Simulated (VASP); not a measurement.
# PtS2 in VASP: single point with PBE+D3(BJ)

Aim: the single point of PtS2 with PBE+D3(BJ).

Program: VASP 6.6.1. These are calculated values, not measurements. Logs are shortened: lines on timing, memory, paths and dates and some standing lists are left out, and cuts for length are marked.

## Step 1: The cell of the first run

The cell holds a slab with vacuum, 3 atoms: a = 3.432 Å, b = 3.432 Å, c = 19.929 Å, α = 90.00°, β = 90.00°, γ = 120.00°.

## Step 2: Single point, PBE+D3(BJ)

INCAR reads:

```
PREC = Accurate
ENCUT = 400
EDIFF = 1E-6
ISMEAR = 0
SIGMA = 0.05
LREAL = F
LASPH = T
NELM = 120
ALGO = Normal
ISIF = 2
LWAVE = F
LCHARG = F
LDIPOL = T
IDIPOL = 3
DIPOL = 0.5 0.5 0.500
GGA = PE
IVDW = 12
NBANDS = 18
GGA_COMPAT = F
NELMDL = -8
```

KPOINTS reads:

```
regular mesh
0
Gamma
  12 12 1
```

POSCAR reads:

```
PtS2
1.0
    3.4319129994      0.0000000000      0.0000000000
   -1.7159564997      2.9721238411      0.0000000000
    0.0000000000      0.0000000000     19.9287899301
Pt S
1 2
Direct
    0.0000000000      0.0000000000      0.4999999869
    0.3333333333      0.6666666667      0.5709141660
    0.3333333333      0.6666666667      0.4290858471
```

Potentials or basis: VASP PAW PBE potentials, release 64 (Pt, S).

The run is started by

```bash
cat potpaw_PBE.64/Pt/POTCAR potpaw_PBE.64/S/POTCAR > POTCAR
mpirun -np 1 vasp_std > vasp.out
```

OUTCAR:

```text
PREC = Accurate
   ENCUT = 400
   EDIFF = 1E-6
   ISMEAR = 0
   LREAL = F
   LASPH = T
   NELM = 120
   ISIF = 2
   GGA = PE
   IVDW = 12
   NELMDL = -8
 IVDW          = 12

 ion  position               nearest neighbor table
   1  0.000  0.000  0.500-   3 2.43   3 2.43   3 2.43   2 2.43   2 2.43   2 2.43
   2  0.333  0.667  0.571-   1 2.43   1 2.43   1 2.43
   3  0.333  0.667  0.429-   1 2.43   1 2.43   1 2.43

  LATTYP: Found a hexagonal cell.
 ALAT       =     3.4319129994
 C/A-ratio  =     5.8069041766

  Lattice vectors:

 A1 = (   3.4319129994,   0.0000000000,   0.0000000000)
 A2 = (  -1.7159564997,   2.9721238411,   0.0000000000)
 A3 = (   0.0000000000,   0.0000000000,  19.9287899301)

Analysis of symmetry for initial positions (statically):
=====================================================================
 Subroutine PRICEL returns:
 Original cell was already a primitive cell.

 Routine SETGRP: Setting up the symmetry group for a
 hexagonal supercell.

 Subroutine GETGRP returns: Found 12 space group operations
 (whereof 12 operations were pure point group operations)
 out of a pool of 24 trial point group operations.

The static configuration has the point symmetry D_3h.

Analysis of symmetry for dynamics (positions and initial velocities):
=====================================================================
 Subroutine PRICEL returns:
 Original cell was already a primitive cell.

 Routine SETGRP: Setting up the symmetry group for a
 hexagonal supercell.

 Subroutine GETGRP returns: Found 12 space group operations
 (whereof 12 operations were pure point group operations)
 out of a pool of 24 trial point group operations.

The dynamic configuration has the point symmetry D_3h.

 Subroutine INISYM returns: Found 12 space group operations
 (whereof 12 operations are pure point group operations),
 and found     1 'primitive' translations

----------------------------------------------------------------------------------------

                                     Primitive cell

  volume of cell :     203.2751

  direct lattice vectors                    reciprocal lattice vectors
     3.431912999  0.000000000  0.000000000     0.291382678  0.168229868  0.000000000
    -1.715956500  2.972123841  0.000000000     0.000000000  0.336459735  0.000000000
     0.000000000  0.000000000 19.928789930     0.000000000  0.000000000  0.050178661

  length of vectors
     3.431912999  3.431912999 19.928789930     0.336459735  0.336459735  0.050178661

  position of ions in fractional coordinates (direct lattice)
     0.000000000  0.000000000  0.499999987
     0.333333333  0.666666667  0.570914166
     0.333333333  0.666666667  0.429085847

  ion indices of the primitive-cell ions
   primitive index   ion index
                 1           1
                 2           2
                 3           3

----------------------------------------------------------------------------------------

 KPOINTS: regular mesh

Automatic generation of k-mesh.
 Grid dimensions read from file:
 generate k-points for:   12   12    1

 Generating k-lattice:

  Cartesian coordinates                     Fractional coordinates (reciprocal lattice)
     0.024281890  0.014019156  0.000000000     0.083333333  0.000000000  0.000000000
     0.000000000  0.028038311  0.000000000     0.000000000  0.083333333  0.000000000
     0.000000000  0.000000000  0.050178661     0.000000000  0.000000000  1.000000000

  Length of vectors
     0.028038311  0.028038311  0.050178661

  Shift w.r.t. Gamma in fractional coordinates (k-lattice)
     0.000000000  0.000000000  0.000000000

 Subroutine IBZKPT returns following result:
 ===========================================

 Found     19 irreducible k-points:

 Following reciprocal coordinates:
            Coordinates               Weight
  0.000000  0.000000  0.000000      1.000000
  0.083333 -0.000000  0.000000      6.000000
  0.166667 -0.000000  0.000000      6.000000
  0.250000  0.000000  0.000000      6.000000
  0.333333 -0.000000  0.000000      6.000000
  0.416667  0.000000  0.000000      6.000000
[... 11 lines left out ...]
  0.333333  0.250000  0.000000     12.000000
  0.333333  0.333333  0.000000      2.000000
   k-points           NKPTS =     19   k-points in BZ     NKDIM =     19   number of bands    NBANDS=     18
   number of dos      NEDOS =    301   number of ions     NIONS =      3
   total plane-waves  NPLWV =  80640
   dimension x,y,z NGX =    24 NGY =   24 NGZ =  140
   dimension x,y,z NGXF=    48 NGYF=   48 NGZF=  280
   ions per type =               1   2
   NGX,Y,Z   is equivalent  to a cutoff of  11.63, 11.63, 11.68 a.u.
   NGXF,Y,Z  is equivalent  to a cutoff of  23.25, 23.25, 23.36 a.u.
 SYSTEM =  unknown system
   PREC   = accura    normal or accurate (medium, high low for compatibility)
   ISTART =      0    job   : 0-new  1-cont  2-samecut
   ICHARG =      2    charge: 1-file 2-atom 10-const
   ISPIN  =      1    spin polarized calculation?
   LNONCOLLINEAR =      F non collinear calculations
   LSORBIT =      F    spin-orbit coupling
   LASPH  =      T    aspherical Exc in radial PAW
   ENCUT  =  400.0 eV  29.40 Ry    5.42 a.u.   5.60  5.60 32.50*2*pi/ulx,y,z
   NELM   =    120;   NELMIN=  2; NELMDL= -8     # of ELM steps
   EDIFF  = 0.1E-05   stopping-criterion for ELM
   LREAL  =      F    real-space projection
   EDIFFG = 0.1E-04   stopping-criterion for IOM
   NSW    =      0    number of steps for IOM
   IBRION =     -1    ionic relax: 0-MD 1-quasi-New 2-CG
   NFREE  =      0    steps in history (QN), initial steepest desc. (CG)
   ISIF   =      2    stress and relaxation
   ISYM   =      2    0-nonsym 1-usesym 2-fastsym
   POTIM  = 0.5000    time-step for ionic-motion
   TEBEG  =    0.0;   TEEND  =   0.0 temperature during run
   PSTRESS=    0.0 pullay stress
   NELECT =      22.0000    total number of electrons
   NUPDOWN=      -1.0000    fix difference up-down
   EMIN   =  10.00;   EMAX   =-10.00  energy-range for DOS
   EFERMI =   0.00;   METHOD = LEGACY
   ISMEAR =     0;   SIGMA  =   0.05  broadening in eV -4-tet -1-fermi 0-gaus
   EFERMI_NEDOS =   21; number of points for ismear=-14 and -15
   IALGO  =     38    algorithm
   IMIX   =      4    mixing-type and parameters
     AMIX     =   0.40;   BMIX     =  1.00
     AMIX_MAG =   1.60;   BMIX_MAG =  1.00
  volume/ion in A,a.u.               =      67.76       457.26
  Fermi-wavevector in a.u.,A,eV,Ry     =   0.780167  1.474302  8.281334  0.608661
  Thomas-Fermi vector in A             =   1.883422
   LORBIT       =      0    0 simple, 1 ext, 2 COOP (PROOUT), +10 PAW based schemes
   GGA     = PE    functional components
   LHFCALC =     F    Hartree Fock is set to
   AEXX    =    0.0000 exact exchange contribution
   IVDW    =    12    specifies the selected vdW correction
   LEPSILON=     F    determine dielectric tensor
   LRPA    =     F    only Hartree local field effects (RPA)
 non-spin polarized calculation
 Gauss-broadening in eV      SIGMA  =   0.05
  energy-cutoff  :      400.00
  volume of cell :      203.28
 maximum number of plane-waves:      3741
 NGX is ok and might be reduce to    24
   NGX = 11   NGY = 11   NGZ = 65

 number of electron      22.0000004 magnetization

 dipolmoment           0.000000      0.000000      0.000000 electrons x Angstroem

 Free energy of the ion-electron system (eV)
  ---------------------------------------------------
  ext. energy  EPLUGINS =         0.00000000
  ---------------------------------------------------
  free energy    TOTEN  =       -13.65483240 eV

  energy without entropy =      -13.65354669  energy(sigma->0) =      -13.65418954

 E-fermi :  -1.8616     XC(G=0):  -3.5475

 val. band max:       -1.9345543299   @ k =   0.1667  -0.0000   0.0000
 cond. band min:      -1.8476870811   @ k =   0.2500   0.0000   0.0000
 fundamental gap:      0.0868672487
 Fermi energy:        -1.8616266192

 k-point     1 :       0.0000    0.0000    0.0000
  band No.  band energies     occupation
      1     -17.1167      2.00000
      2     -15.2077      2.00000
      3      -8.6503      2.00000
      4      -7.2681      2.00000
      5      -7.2681      2.00000
      6      -6.5572      2.00000
[... 10 lines left out ...]
     17       3.6548      0.00000
     18       4.5896      0.00000

 k-point     2 :       0.0833   -0.0000    0.0000
  band No.  band energies     occupation
      1     -17.0407      2.00000
      2     -15.1798      2.00000
      3      -8.5699      2.00000
      4      -7.3774      2.00000
      5      -7.1877      2.00000
      6      -6.6318      2.00000
[... 10 lines left out ...]
     17       3.7674      0.00000
     18       4.7704      0.00000

 k-point     3 :       0.1667   -0.0000    0.0000
  band No.  band energies     occupation
      1     -16.8246      2.00000
      2     -15.1015      2.00000
      3      -8.3780      2.00000
      4      -7.6178      2.00000
      5      -6.9543      2.00000
      6      -6.8220      2.00000
[... 10 lines left out ...]
     17       4.0873      0.00000
     18       5.1514      0.00000

 k-point     4 :       0.2500    0.0000    0.0000
  band No.  band energies     occupation
      1     -16.5069      2.00000
      2     -14.9892      2.00000
      3      -8.3611      2.00000
      4      -7.6512      2.00000
      5      -7.0559      2.00000
      6      -7.0354      2.00000
[... 270 lines left out ...]
      4      -8.2403      2.00000
      5      -7.1890      2.00000
      6      -6.4269      2.00000
[... 10 lines left out ...]
     17       5.5908      0.00000
     18       6.5560      0.00000

 k-point    18 :       0.3333    0.2500    0.0000
  band No.  band energies     occupation
      1     -15.6316      2.00000
      2     -14.6787      2.00000
      3      -8.4536      2.00000
      4      -8.4194      2.00000
      5      -7.2174      2.00000
      6      -6.4929      2.00000
[... 10 lines left out ...]
     17       6.3777      0.00000
     18       6.8170      0.00000

 k-point    19 :       0.3333    0.3333    0.0000
  band No.  band energies     occupation
      1     -15.5784      2.00000
      2     -14.6570      2.00000
      3      -8.5644      2.00000
      4      -8.2564      2.00000
      5      -7.0140      2.00000
      6      -6.9802      2.00000
[... 10 lines left out ...]
     17       7.0997      0.00000
     18       7.2050      0.00000

------------------------ aborting loop because EDIFF is reached ----------------------------------------

 vacuum level on the upper side and lower side of the slab       (xc-potential included)        -0.235        -0.235

 Edisp (eV)   -0.85238

 E8    (eV) :    -0.3654

  FORCE on cell =-STRESS in cart. coord.  units (eV):
  Direction    XX          YY          ZZ          XY          YZ          ZX
  --------------------------------------------------------------------------------------
  -------------------------------------------------------------------------------------
  Total      -0.11348    -0.11348    -0.13167     0.00000     0.00000     0.00000
  in kB      -0.89445    -0.89445    -1.03784     0.00000     0.00000     0.00000
  external pressure =       -0.94 kB  Pullay stress =        0.00 kB

 VOLUME and BASIS-vectors are now :
 -----------------------------------------------------------------------------
  energy-cutoff  :      400.00
  volume of cell :      203.28
      direct lattice vectors                 reciprocal lattice vectors
     3.431912999  0.000000000  0.000000000     0.291382678  0.168229868  0.000000000
    -1.715956500  2.972123841  0.000000000     0.000000000  0.336459735  0.000000000
     0.000000000  0.000000000 19.928789930     0.000000000  0.000000000  0.050178661

 POSITION                                       TOTAL-FORCE (eV/Angst)
 -----------------------------------------------------------------------------------
      0.00000      0.00000      9.96439         0.000000     -0.000000      0.000000
     -0.00000      1.98142     11.37763        -0.000000      0.000000     -0.039061
     -0.00000      1.98142      8.55116        -0.000000      0.000000      0.039061
 -----------------------------------------------------------------------------------
    total drift:                                0.000000     -0.000000     -0.000011

  FREE ENERGIE OF THE ION-ELECTRON SYSTEM (eV)
  ---------------------------------------------------
  free  energy   TOTEN  =       -14.5072102927 eV

  energy  without entropy=      -14.5059245879  energy(sigma->0) =      -14.50656744

 vacuum level on the upper side and lower side of the slab         3.106         3.106
```

It used 52 s of CPU time on 1 thread of Intel Xeon 8481C, on a shared host.

What came out:

- Free energy: -14.5072 eV
- Largest force: 0.039 eV/Å
- Band gap on the k mesh: zero (bands 11 and 12 overlap by 0.64 eV)
- Dispersion energy per atom: -0.284 eV

Forces in eV/Å, atoms in the order of the input:
```
Pt   0.000  0.000  0.000
S    0.000  0.000 -0.039
S    0.000  0.000  0.039
```

Levels at points of the mesh, in eV from the Fermi level:
```csv
k point,band 9,band 10,band 11,band 12,band 13,band 14
"(0.00, 0.00, 0.00)",-1.84,0.33,0.33,0.71,0.71,3.23
"(0.50, 0.00, 0.00)",-2.83,-1.96,-1.58,1.08,1.38,3.55
```

Caveat: spin-orbit coupling is left out, which moves the levels of the heavy elements.

The gap in the log of VASP goes by the Fermi energy; the results here count the filled bands.